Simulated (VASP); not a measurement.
# Mg (Pm-3m) in VASP: relaxation of cell and atoms with LDA

Aim: the relaxation of cell and atoms of Mg with LDA.

All numbers are computed with VASP 6.6.1; they aren't measurements. Logs are shortened: lines on timing, memory, paths and dates and some standing lists are left out, and cuts for length are marked.

## 1. The cell of the first run

The structure is cubic, space group Pm-3m (No. 221). The conventional cell has a = 2.996 Å, b = 2.996 Å, c = 2.996 Å, α = 90.00°, β = 90.00°, γ = 90.00°. Mg (site symmetry m-3m) has 6 Mg at 3.00 Å within 3.9 Å.

This isn't the form of Mg at room conditions, which is hcp.

## 2. Relaxation of cell and atoms, LDA, target pressure -0.84 GPa, at which the enthalpy is minimised

The input, INCAR:

```
SYSTEM = Mg
PREC = Accurate ; ENCUT = 600
EDIFF = 1E-7 ; ISMEAR = -1
SIGMA = 0.05 ; LREAL = .False.
LASPH = .True. ; NELM = 120
ALGO = Normal ; ISIF = 3
LWAVE = .False. ; LCHARG = .False.
IBRION = 2 ; NSW = 32
EDIFFG = -0.005 ; PSTRESS = -8.4
GGA_COMPAT = .False. ; NELMIN = 4
```

The input, KPOINTS:

```
regular mesh
0
Gamma
  13 13 13
  0 0 0
```

The input, POSCAR:

```
Mg
1.0
    2.9964142324      0.0000000000      0.0000000000
    0.0000000000      2.9964142324      0.0000000000
    0.0000000000      0.0000000000      2.9964142324
Mg
1
Direct
    0.0000000000      0.0000000000      0.0000000000
```

Potentials or basis: VASP PAW LDA potentials, release 64 (Mg).

The run is started by

```console
cat potpaw_LDA.64/Mg/POTCAR > POTCAR
mpirun -np 1 vasp_std > vasp.out
```

OUTCAR:

```text
SYSTEM = Mg
   PREC = Accurate
   ENCUT = 600
   EDIFF = 1E-7
   ISMEAR = -1
   LREAL = .False.
   LASPH = .True.
   NELM = 120
   ISIF = 3
   IBRION = 2
   NSW = 32
   EDIFFG = -0.005
   PSTRESS = -8.4
   NELMIN = 4

 ion  position               nearest neighbor table
   1  0.000  0.000  0.000-

  LATTYP: Found a simple cubic cell.
 ALAT       =     2.9964142324

  Lattice vectors:

 A1 = (   2.9964142324,   0.0000000000,   0.0000000000)
 A2 = (   0.0000000000,   2.9964142324,   0.0000000000)
 A3 = (   0.0000000000,   0.0000000000,   2.9964142324)

Analysis of symmetry for initial positions (statically):
=====================================================================
 Subroutine PRICEL returns:
 Original cell was already a primitive cell.

 Routine SETGRP: Setting up the symmetry group for a
 simple cubic supercell.

 Subroutine GETGRP returns: Found 48 space group operations
 (whereof 48 operations were pure point group operations)
 out of a pool of 48 trial point group operations.

The static configuration has the point symmetry O_h .

Analysis of symmetry for dynamics (positions and initial velocities):
=====================================================================
 Subroutine PRICEL returns:
 Original cell was already a primitive cell.

 Routine SETGRP: Setting up the symmetry group for a
 simple cubic supercell.

 Subroutine GETGRP returns: Found 48 space group operations
 (whereof 48 operations were pure point group operations)
 out of a pool of 48 trial point group operations.

The dynamic configuration has the point symmetry O_h .

 Subroutine INISYM returns: Found 48 space group operations
 (whereof 48 operations are pure point group operations),
 and found     1 'primitive' translations

----------------------------------------------------------------------------------------

                                     Primitive cell

  volume of cell :      26.9033

  direct lattice vectors                    reciprocal lattice vectors
     2.996414232  0.000000000  0.000000000     0.333732229  0.000000000  0.000000000
     0.000000000  2.996414232  0.000000000     0.000000000  0.333732229  0.000000000
     0.000000000  0.000000000  2.996414232     0.000000000  0.000000000  0.333732229

  length of vectors
     2.996414232  2.996414232  2.996414232     0.333732229  0.333732229  0.333732229

  position of ions in fractional coordinates (direct lattice)
     0.000000000  0.000000000  0.000000000

  ion indices of the primitive-cell ions
   primitive index   ion index
                 1           1

----------------------------------------------------------------------------------------

 KPOINTS: regular mesh

Automatic generation of k-mesh.
 Grid dimensions read from file:
 generate k-points for:   13   13   13

 Generating k-lattice:

  Cartesian coordinates                     Fractional coordinates (reciprocal lattice)
     0.025671710  0.000000000  0.000000000     0.076923077  0.000000000  0.000000000
     0.000000000  0.025671710  0.000000000     0.000000000  0.076923077  0.000000000
     0.000000000  0.000000000  0.025671710     0.000000000  0.000000000  0.076923077

  Length of vectors
     0.025671710  0.025671710  0.025671710

  Shift w.r.t. Gamma in fractional coordinates (k-lattice)
     0.000000000  0.000000000  0.000000000

 Subroutine IBZKPT returns following result:
 ===========================================

 Found     84 irreducible k-points:

 Following reciprocal coordinates:
            Coordinates               Weight
  0.000000  0.000000  0.000000      1.000000
  0.076923  0.000000  0.000000      6.000000
  0.153846  0.000000  0.000000      6.000000
  0.230769  0.000000  0.000000      6.000000
  0.307692  0.000000  0.000000      6.000000
  0.384615  0.000000  0.000000      6.000000
[... 16 lines left out ...]
  0.307692  0.307692  0.000000     12.000000
  0.384615  0.307692  0.000000     24.000000
 [... further k-points ...]
   k-points           NKPTS =     84   k-points in BZ     NKDIM =     84   number of bands    NBANDS=      5
   number of dos      NEDOS =    301   number of ions     NIONS =      1
   total plane-waves  NPLWV =  13824
   dimension x,y,z NGX =    24 NGY =   24 NGZ =   24
   dimension x,y,z NGXF=    48 NGYF=   48 NGZF=   48
   ions per type =               1
   NGX,Y,Z   is equivalent  to a cutoff of  13.32, 13.32, 13.32 a.u.
   NGXF,Y,Z  is equivalent  to a cutoff of  26.63, 26.63, 26.63 a.u.
 SYSTEM =  Mg
   PREC   = accura    normal or accurate (medium, high low for compatibility)
   ISTART =      0    job   : 0-new  1-cont  2-samecut
   ICHARG =      2    charge: 1-file 2-atom 10-const
   ISPIN  =      1    spin polarized calculation?
   LNONCOLLINEAR =      F non collinear calculations
   LSORBIT =      F    spin-orbit coupling
   LASPH  =      T    aspherical Exc in radial PAW
   ENCUT  =  600.0 eV  44.10 Ry    6.64 a.u.   5.98  5.98  5.98*2*pi/ulx,y,z
   NELM   =    120;   NELMIN=  4; NELMDL= -5     # of ELM steps
   EDIFF  = 0.1E-06   stopping-criterion for ELM
   LREAL  =      F    real-space projection
   EDIFFG = -.5E-02   stopping-criterion for IOM
   NSW    =     32    number of steps for IOM
   IBRION =      2    ionic relax: 0-MD 1-quasi-New 2-CG
   NFREE  =      1    steps in history (QN), initial steepest desc. (CG)
   ISIF   =      3    stress and relaxation
   ISYM   =      2    0-nonsym 1-usesym 2-fastsym
   POTIM  = 0.5000    time-step for ionic-motion
   TEBEG  =    0.0;   TEEND  =   0.0 temperature during run
   PSTRESS=   -8.4 pullay stress
   NELECT =       2.0000    total number of electrons
   NUPDOWN=      -1.0000    fix difference up-down
   EMIN   =  10.00;   EMAX   =-10.00  energy-range for DOS
   EFERMI =   0.00;   METHOD = LEGACY
   ISMEAR =    -1;   SIGMA  =   0.05  broadening in eV -4-tet -1-fermi 0-gaus
   EFERMI_NEDOS =   21; number of points for ismear=-14 and -15
   IALGO  =     38    algorithm
   IMIX   =      4    mixing-type and parameters
     AMIX     =   0.40;   BMIX     =  1.00
     AMIX_MAG =   1.60;   BMIX_MAG =  1.00
  volume/ion in A,a.u.               =      26.90       181.55
  Fermi-wavevector in a.u.,A,eV,Ry     =   0.688361  1.300814  6.446998  0.473841
  Thomas-Fermi vector in A             =   1.769139
   LORBIT       =      0    0 simple, 1 ext, 2 COOP (PROOUT), +10 PAW based schemes
   GGA     = CA    functional components
   LHFCALC =     F    Hartree Fock is set to
   AEXX    =    0.0000 exact exchange contribution
   IVDW    =     0    specifies the selected vdW correction
   LEPSILON=     F    determine dielectric tensor
   LRPA    =     F    only Hartree local field effects (RPA)
 conjugate gradient relaxation of ions
 non-spin polarized calculation
  energy-cutoff  :      600.00
  volume of cell :       26.90
 maximum number of plane-waves:       916
 NGX is ok and might be reduce to    24

--------------------------------------- Ionic step        1  -------------------------------------------

 number of electron       2.0000000 magnetization

 Free energy of the ion-electron system (eV)
  ---------------------------------------------------
  ext. energy  EPLUGINS =         0.00000000
  ---------------------------------------------------
  free energy    TOTEN  =        -1.40577472 eV

  energy without entropy =       -1.40041978  energy(sigma->0) =       -1.40309725

------------------------ aborting loop because EDIFF is reached ----------------------------------------

  FORCE on cell =-STRESS in cart. coord.  units (eV):
  Direction    XX          YY          ZZ          XY          YZ          ZX
  --------------------------------------------------------------------------------------
  -------------------------------------------------------------------------------------
  Total       -0.1734585     -0.1734585     -0.1734585      0.0000000      0.0000000      0.0000000
  in kB      -10.3300085    -10.3300085    -10.3300085      0.0000000      0.0000000      0.0000000
  external PRESSURE =      -1.9300085 kB  Pullay stress =      -8.4000000 kB

 VOLUME and BASIS-vectors are now :
 -----------------------------------------------------------------------------
  energy-cutoff  :      600.00
  volume of cell :       26.90
      direct lattice vectors                 reciprocal lattice vectors
     2.996414232  0.000000000  0.000000000     0.333732229  0.000000000  0.000000000
     0.000000000  2.996414232  0.000000000     0.000000000  0.333732229  0.000000000
     0.000000000  0.000000000  2.996414232     0.000000000  0.000000000  0.333732229
[... 44 lines left out ...]
  FREE ENERGIE OF THE ION-ELECTRON SYSTEM (eV)
  ---------------------------------------------------
  free  energy   TOTEN  =        -1.4065474062 eV

  energy  without entropy=       -1.4011834901  energy(sigma->0) =       -1.40386545

  enthalpy is  TOTEN    =        -1.5469372413 eV   P V=       -0.1403898350

--------------------------------------- Ionic step        3  -------------------------------------------

 number of electron       2.0000000 magnetization

 Free energy of the ion-electron system (eV)
  ---------------------------------------------------
  ext. energy  EPLUGINS =         0.00000000
  ---------------------------------------------------
  free energy    TOTEN  =        -1.40717513 eV

  energy without entropy =       -1.40180359  energy(sigma->0) =       -1.40448936

 E-fermi :   1.7010     XC(G=0):  -8.1691

 val. band max:        1.6790773683   @ k =   0.3846   0.0769   0.0000
 cond. band min:       1.7483267506   @ k =   0.3846   0.3846   0.3077
 fundamental gap:      0.0692493823
 Fermi energy:         1.7010287305

 k-point     1 :       0.0000    0.0000    0.0000
  band No.  band energies     occupation
      1      -4.6045      2.00000
      2       9.9004      0.00000
      3       9.9004      0.00000
      4      11.3034      0.00000
      5      11.3034      0.00000

 k-point     2 :       0.0769    0.0000    0.0000
  band No.  band energies     occupation
      1      -4.5051      2.00000
      2       8.5649      0.00000
      3       9.9871      0.00000
      4      11.3857      0.00000
      5      11.3857      0.00000

 k-point     3 :       0.1538    0.0000    0.0000
  band No.  band energies     occupation
      1      -4.2076      2.00000
      2       6.6961      0.00000
      3      10.2437      0.00000
      4      11.6328      0.00000
      5      11.6328      0.00000
[... 153 lines left out ...]
 k-point    23 :       0.3077    0.3077    0.0000
  band No.  band energies     occupation
      1      -1.4709      2.00000
      2       4.1296      0.00000
      3       5.2516      0.00000
      4      10.5480      0.00000
      5      13.9222      0.00000

 k-point    24 :       0.3846    0.3077    0.0000
  band No.  band energies     occupation
      1      -0.6090      2.00000
      2       3.0072      0.00000
      3       5.6343      0.00000
      4       9.1119      0.00000
      5      14.6450      0.00000

 [... further k-points ...]

------------------------ aborting loop because EDIFF is reached ----------------------------------------

  FORCE on cell =-STRESS in cart. coord.  units (eV):
  Direction    XX          YY          ZZ          XY          YZ          ZX
  --------------------------------------------------------------------------------------
  -------------------------------------------------------------------------------------
  Total       -0.1395411     -0.1395411     -0.1395411     -0.0000000      0.0000000     -0.0000000
  in kB       -8.3848015     -8.3848015     -8.3848015     -0.0000000      0.0000000     -0.0000000
  external PRESSURE =       0.0151985 kB  Pullay stress =      -8.4000000 kB

 VOLUME and BASIS-vectors are now :
 -----------------------------------------------------------------------------
  energy-cutoff  :      600.00
  volume of cell :       26.66
      direct lattice vectors                 reciprocal lattice vectors
     2.987491576 -0.000000000  0.000000000     0.334728977 -0.000000000 -0.000000000
     0.000000000  2.987491576 -0.000000000     0.000000000  0.334728977 -0.000000000
     0.000000000  0.000000000  2.987491576    -0.000000000  0.000000000  0.334728977

 POSITION                                       TOTAL-FORCE (eV/Angst)
 -----------------------------------------------------------------------------------
      0.00000      0.00000      0.00000        -0.000000     -0.000000      0.000000
 -----------------------------------------------------------------------------------
    total drift:                               -0.000000     -0.000000      0.000000

  FREE ENERGIE OF THE ION-ELECTRON SYSTEM (eV)
  ---------------------------------------------------
  free  energy   TOTEN  =        -1.4071751323 eV

  energy  without entropy=       -1.4018035946  energy(sigma->0) =       -1.40448936

  enthalpy is  TOTEN    =        -1.5469692095 eV   P V=       -0.1397940773

 reached required accuracy - stopping structural energy minimisation
```

It took 9.9 s on 1 thread of Intel Xeon 8481C, shared host; peak memory 0.14 GiB.

Results:

| Property | Result |
| --- | --- |
| Free energy | -1.4072 eV |
| Relaxed volume | 26.66 Å³/atom |
| Relaxed cell | a = 2.987 Å, b = 2.987 Å, c = 2.987 Å, α = 90.00°, β = 90.00°, γ = 90.00° |
| Space group after relaxing (to 0.1 Å) | Pm-3m (No. 221) |
| Energy change on relaxing (the run minimises the enthalpy) | -1.4 meV/atom |
| Ionic steps | 3 |
| Pressure after relaxing | -0.8 GPa |
| Band gap on the k mesh | zero (bands 1 and 2 overlap by 5.17 eV) |

Step by step:
```
step  energy change (eV)  largest force (eV/Å)  pressure (GPa)  volume (Å³)
   1              0.0000                0.0000           -1.03        26.90
   2             -0.0008                0.0000           -0.93        26.78
   3             -0.0014                0.0000           -0.84        26.66
```

Final structure:
```
CELL_PARAMETERS angstrom
2.98749 0.00000 0.00000
0.00000 2.98749 0.00000
0.00000 0.00000 2.98749
ATOMIC_POSITIONS crystal
Mg 0.00000 0.00000 0.00000
```

Levels at points of the mesh, in eV from the Fermi level:
```csv
k point,band 1,band 2,band 3,band 4,band 5
"(0.00, 0.00, 0.00)",-6.31,8.20,8.20,9.60,9.60
```

Caveat: the cell is relaxed towards a set pressure, so the run minimises the enthalpy, not the energy.

The gap in the log of VASP goes by the Fermi energy; the results here count the filled bands.